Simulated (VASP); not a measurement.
# NaCdCl3 (Pm-3m) in VASP: settings compared, part 2 of 2

VASP 6.6.1.

## (4) Single point, PBE-based screened hybrid with 40 % exact exchange

POSCAR reads:

```
NaCdCl3
1.0
    5.1673049443      0.0000000000      0.0000000000
    0.0000000000      5.1673049443      0.0000000000
    0.0000000000      0.0000000000      5.1673049443
Na Cd Cl
1 1 3
Direct
    0.0000000000      0.0000000000      0.0000000000
    0.5000000000      0.5000000000      0.5000000000
    0.5000000000      0.5000000000      0.0000000000
    0.5000000000      0.0000000000      0.5000000000
    0.0000000000      0.5000000000      0.5000000000
```

INCAR.step1 reads:

```
SYSTEM = NaCdCl3
PREC = Accurate
ENCUT = 400
EDIFF = 1E-5
ISMEAR = 0
SIGMA = 0.01
LREAL = .FALSE.
LASPH = .TRUE.
NELM = 120
ALGO = Normal
ISIF = 2
LWAVE = .TRUE.
NBANDS = 28
GGA = PE
GGA_COMPAT = .FALSE.
```

INCAR.step2 reads:

```
SYSTEM = NaCdCl3
PREC = Accurate
ENCUT = 400
EDIFF = 1E-6
ISMEAR = 0
SIGMA = 0.01
LREAL = .FALSE.
LASPH = .TRUE.
NELM = 120
ALGO = Normal
ISIF = 2
LWAVE = .FALSE.
LCHARG = .TRUE.
GGA = PE
LHFCALC = .TRUE.
AEXX = 0.4
HFSCREEN = 0.5
PRECFOCK = Normal
LELF = .TRUE.
LVHAR = .TRUE.
NBANDS = 28
ISTART = 1
GGA_COMPAT = .FALSE.
```

KPOINTS reads:

```
regular mesh
0
G
  2 2 2
  0 0 0
```

Potentials or basis: VASP PAW PBE potentials, release 64 (Na_pv, Cd, Cl).

Command:

```
$ cat potpaw_PBE.64/Na_pv/POTCAR potpaw_PBE.64/Cd/POTCAR potpaw_PBE.64/Cl/POTCAR > POTCAR
$ cp INCAR.step1 INCAR
$ mpirun -np 1 vasp_std > vasp.out
$ cp INCAR.step2 INCAR
$ mpirun -np 1 vasp_std > vasp.out
```

OUTCAR:

```text
SYSTEM = NaCdCl3
   PREC = Accurate
   ENCUT = 400
   EDIFF = 1E-6
   ISMEAR = 0
   LREAL = .FALSE.
   LASPH = .TRUE.
   NELM = 120
   ISIF = 2
   GGA = PE
   LHFCALC = .TRUE.
   AEXX = 0.4
   HFSCREEN = 0.5
   PRECFOCK = Normal
   ISTART = 1

 ion  position               nearest neighbor table
   1  0.000  0.000  0.000-
   2  0.500  0.500  0.500-   3 2.58   4 2.58   5 2.58   3 2.58   4 2.58   5 2.58
   3  0.500  0.500  0.000-   2 2.58   2 2.58
   4  0.500  0.000  0.500-   2 2.58   2 2.58
   5  0.000  0.500  0.500-   2 2.58   2 2.58

  LATTYP: Found a simple cubic cell.
 ALAT       =     5.1673049443

  Lattice vectors:

 A1 = (   5.1673049443,   0.0000000000,   0.0000000000)
 A2 = (   0.0000000000,   5.1673049443,   0.0000000000)
 A3 = (   0.0000000000,   0.0000000000,   5.1673049443)

Analysis of symmetry for initial positions (statically):
=====================================================================
 Subroutine PRICEL returns:
 Original cell was already a primitive cell.

 Routine SETGRP: Setting up the symmetry group for a
 simple cubic supercell.

 Subroutine GETGRP returns: Found 48 space group operations
 (whereof 48 operations were pure point group operations)
 out of a pool of 48 trial point group operations.

The static configuration has the point symmetry O_h .

Analysis of symmetry for dynamics (positions and initial velocities):
=====================================================================
 Subroutine PRICEL returns:
 Original cell was already a primitive cell.

 Routine SETGRP: Setting up the symmetry group for a
 simple cubic supercell.

[... 111 lines left out ...]
  Fermi-wavevector in a.u.,A,eV,Ry     =   1.083505  2.047527 15.972996  1.173982
  Thomas-Fermi vector in A             =   2.219572
   LORBIT       =      0    0 simple, 1 ext, 2 COOP (PROOUT), +10 PAW based schemes
   GGA     = PE    functional components
   LHFCALC =     T    Hartree Fock is set to
   PRECFOCK=normal    Normal, Fast or Accurate (Low or Medium for compatibility)
   ENCUT4O =  -1.0   cutoff for four orbital integrals eV
   NKREDX  =     1    reduce k-point grid by
   NKREDY  =     1    reduce k-point grid by
   NKREDZ  =     1    reduce k-point grid by
   AEXX    =    0.4000 exact exchange contribution
   HFSCREEN=    0.5000 screening length (either q_TF or 0.3 A-1)
   HFSCREENC=   0.5000 screening length for correlation (either q_TF or 0.3 A-1)
   ENCUTFOCK=  -1.0 apply spherical cutoff to Coloumb kernel
   IVDW    =     0    specifies the selected vdW correction
   LEPSILON=     F    determine dielectric tensor
   LRPA    =     F    only Hartree local field effects (RPA)
 non-spin polarized calculation
 Gauss-broadening in eV      SIGMA  =   0.01
  energy-cutoff  :      400.00
  volume of cell :      137.97
 maximum number of plane-waves:      2517
 NGX is ok and might be reduce to    36

 number of electron      39.9999971 magnetization

 Free energy of the ion-electron system (eV)
  ---------------------------------------------------
  ext. energy  EPLUGINS =         0.00000000
  ---------------------------------------------------
  free energy    TOTEN  =       -16.76807776 eV

  energy without entropy =      -16.76807776  energy(sigma->0) =      -16.76807776

 E-fermi :  -1.2911     XC(G=0):  -6.3818

 val. band max:       -1.3701354326   @ k =   0.5000   0.5000   0.5000
 cond. band min:       1.7743898528   @ k =   0.0000   0.0000   0.0000
 fundamental gap:      3.1445252854
 Fermi energy:        -1.2910649071

 k-point     1 :       0.0000    0.0000    0.0000
  band No.  band energies     occupation
      1     -27.6346      2.00000
      2     -27.6346      2.00000
      3     -27.6346      2.00000
      4     -16.7639      2.00000
      5     -16.1593      2.00000
      6     -16.1593      2.00000
[... 113 lines left out ...]
     27       8.8277      0.00000
     28       8.8277      0.00000

------------------------ aborting loop because EDIFF is reached ----------------------------------------

  FORCE on cell =-STRESS in cart. coord.  units (eV):
  Direction    XX          YY          ZZ          XY          YZ          ZX
  --------------------------------------------------------------------------------------
  -------------------------------------------------------------------------------------
  Total        0.2870210      0.2870210      0.2870210      0.0000000      0.0000000      0.0000000
  in kB        3.3329745      3.3329745      3.3329745      0.0000000      0.0000000      0.0000000
  external PRESSURE =       3.3329745 kB  Pullay stress =       0.0000000 kB

 VOLUME and BASIS-vectors are now :
 -----------------------------------------------------------------------------
  energy-cutoff  :      400.00
  volume of cell :      137.97
      direct lattice vectors                 reciprocal lattice vectors
     5.167304944  0.000000000  0.000000000     0.193524480  0.000000000  0.000000000
     0.000000000  5.167304944  0.000000000     0.000000000  0.193524480  0.000000000
     0.000000000  0.000000000  5.167304944     0.000000000  0.000000000  0.193524480

 POSITION                                       TOTAL-FORCE (eV/Angst)
 -----------------------------------------------------------------------------------
      0.00000      0.00000      0.00000         0.000000      0.000000      0.000000
      2.58365      2.58365      2.58365         0.000000      0.000000      0.000000
      2.58365      2.58365      0.00000         0.000000      0.000000      0.000000
      2.58365      0.00000      2.58365         0.000000      0.000000      0.000000
      0.00000      2.58365      2.58365         0.000000      0.000000      0.000000
 -----------------------------------------------------------------------------------
    total drift:                               -0.000014     -0.000013     -0.000014

  FREE ENERGIE OF THE ION-ELECTRON SYSTEM (eV)
  ---------------------------------------------------
  free  energy   TOTEN  =       -16.7680777592 eV

  energy  without entropy=      -16.7680777592  energy(sigma->0) =      -16.76807776
```

OSZICAR.step1:

```text
N       E                     dE             d eps       ncg     rms          rms(c)
DAV:   1     0.310607137929E+03    0.31061E+03   -0.16180E+04   232   0.110E+03
DAV:   2     0.156425889753E+02   -0.29496E+03   -0.28284E+03   268   0.301E+02
DAV:   3    -0.140153732328E+02   -0.29658E+02   -0.29458E+02   244   0.101E+02
DAV:   4    -0.147220556260E+02   -0.70668E+00   -0.70444E+00   280   0.173E+01
DAV:   5    -0.147374811209E+02   -0.15425E-01   -0.15419E-01   272   0.257E+00    0.909E+00
DAV:   6    -0.137209924027E+02    0.10165E+01   -0.16745E+00   276   0.107E+01    0.749E+00
DAV:   7    -0.136056102260E+02    0.11538E+00   -0.54918E-01   260   0.417E+00    0.370E+00
DAV:   8    -0.136040955609E+02    0.15147E-02   -0.86050E-02   236   0.259E+00    0.559E-01
DAV:   9    -0.136024730009E+02    0.16226E-02   -0.12118E-02   260   0.104E+00    0.198E-01
DAV:  10    -0.136027385589E+02   -0.26556E-03   -0.14842E-03   236   0.279E-01    0.863E-02
DAV:  11    -0.136027837992E+02   -0.45240E-04   -0.44835E-04   232   0.154E-01    0.349E-02
DAV:  12    -0.136027849537E+02   -0.11544E-05   -0.29134E-05   292   0.374E-02
   1 F= -.13602785E+02 E0= -.13602785E+02  d E =-.409405E-15
```

Wall time 3.9 min (1 thread of Intel Xeon (Emerald Rapids), shared host); peak memory 0.32 GiB.

What came out:

- Free energy: -16.7681 eV
- Pressure: 0.3 GPa
- Band gap on the k mesh: 3.14 eV (least direct gap 3.97 eV)

Caveat: the k points lie up to 0.61 Å⁻¹ apart; the PAW data sets were made with another functional, which shifts forces and pressure a little.

## (5) Overview

```csv
level,k mesh,cutoff (eV),smearing,grid for exact exchange (PRECFOCK),share of exact exchange,screening parameter,gap on the mesh (eV),pressure (GPa)
PBE,4 × 4 × 4,500,gaussian 0.01 eV,-,-,-,1.88,1.1
PBE,4 × 4 × 4,500,methfessel-paxton 0.001 eV,-,-,-,1.88,1.1
PBE-based screened hybrid with 40 % exact exchange,2 × 2 × 2,400,gaussian 0.01 eV,Normal,0.4,0.5 1/Å,3.14,0.3
```

Alike in all rows: task single point; potentials or basis VASP PAW PBE potentials, release 64 (Na_pv, Cd, Cl); no spin polarisation; cell as given.

Caveats: some runs use coarse meshes; the PAW data sets were made with another functional, which shifts forces and pressure a little (at least some runs).

Absolute energies hang on the potentials; compare differences alone.
